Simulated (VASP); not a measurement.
SnPd, 8 atoms in the cell. The structure is orthorhombic, space group Pnma (No. 62). The conventional cell has a = 6.068 Å, b = 3.827 Å, c = 6.257 Å, α = 90.00°, β = 90.00°, γ = 90.00°. Sn (site symmetry m) has 6 Pd at 2.60 to 2.76 Å and 2 Sn at 3.13 Å within 3.4 Å. Pd (site symmetry m) has 6 Sn at 2.60 to 2.76 Å and 4 Pd at 2.98 to 3.15 Å within 3.4 Å. 

* Program: VASP 6.6.1
* Task: single point
* Functional: r2SCAN
* Potentials or basis: VASP PAW PBE potentials, release 64 (Sn_d, Pd)
* Cutoff: 520 eV
* k mesh: 6 × 9 × 6
* Occupations: fermi-dirac, width 0.1 eV
* Spin: no spin polarisation
* Dipole correction: no
* Further INCAR settings: ALGO = Normal; EDIFF = 1e-06; NBANDS = 58

Potentials or basis: VASP PAW PBE potentials, release 64 (Sn_d, Pd).

The run is started by

```console
$ cat potpaw_PBE.64/Sn_d/POTCAR potpaw_PBE.64/Pd/POTCAR > POTCAR
$ cp INCAR.step1 INCAR
$ mpirun -np 1 vasp_std > vasp.out
$ cp INCAR.step2 INCAR
$ mpirun -np 1 vasp_std > vasp.out
```

Hardware: 1 thread of Oxide Virtual Turin-like Processor, with other jobs on the host.

Question: How long does it take, and how much memory?

Answer: It took 62 min on 1 thread of Oxide Virtual Turin-like Processor (shared host), peak memory 0.57 GiB. Counts: k points 80.
